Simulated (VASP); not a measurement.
**LiTlS2: single point with LDA**

Crystal: LiTlS2.

```
Li S Tl
1.0
     4.06677    0.00000    0.00000
     0.00000    4.06677    0.00000
     0.00000    0.00000    5.71878
Li S Tl
1 2 1
Direct
  0.00000 0.00000 0.00000
  0.00000 0.50000 0.23090
  0.50000 0.00000 0.76910
  0.50000 0.50000 0.50000
```

- Program: VASP 6.6.1
- Task: single point
- Functional: LDA
- Potentials or basis: VASP PAW LDA potentials, release 64 (Li_sv, S, Tl_d)
- Cutoff: 750 eV
- k mesh: 4 × 4 × 4
- Occupations: gaussian, width 0.01 eV
- Spin: no spin polarisation
- Dipole correction: no
- Further INCAR settings: ALGO = Normal; EDIFF = 1e-06; NBANDS = 22

```yaml
Pressure: -2.4 GPa
Largest_force: 0.053 eV/Å
Band_gap_on_the_k_mesh: 0.76 eV
```

Forces on the atoms (eV/Å):
```
Li   0.000  0.000  0.000
S    0.000  0.000  0.053
S    0.000  0.000 -0.053
Tl   0.000  0.000  0.000
```

Stress tensor (GPa, compression positive):
```
-2.33  0.00  0.00
 0.00 -2.33  0.00
 0.00  0.00 -2.51
```

Levels at points of the mesh, in eV from the valence-band top:
```
           k point  band 11  band 12  band 13  band 14  band 15  band 16  band 17  band 18
(0.00, 0.00, 0.00)    -1.72    -0.22     0.00     0.00     0.76     3.46     5.62     6.28
(0.50, 0.00, 0.00)    -2.08    -1.62    -0.98    -0.46     2.53     5.70     5.72     6.62
(0.50, 0.50, 0.00)    -1.92    -1.75    -1.75    -1.13     2.04     3.46     3.46     6.92
(0.00, 0.00, 0.50)    -1.24    -1.24    -0.67    -0.67     2.35     3.70     5.24     7.20
(0.50, 0.00, 0.50)    -0.91    -0.83    -0.56    -0.45     1.19     5.23     6.16     6.54
(0.50, 0.50, 0.50)    -2.11    -2.11    -1.65    -1.50     3.43     5.36     5.36     7.47
```

Wall time 50 s on 1 thread of Intel Xeon 8481C (shared host), peak memory 0.24 GiB.

Caveat: spin-orbit coupling is left out, which moves the levels of the heavy elements. A k mesh can miss the band edges.
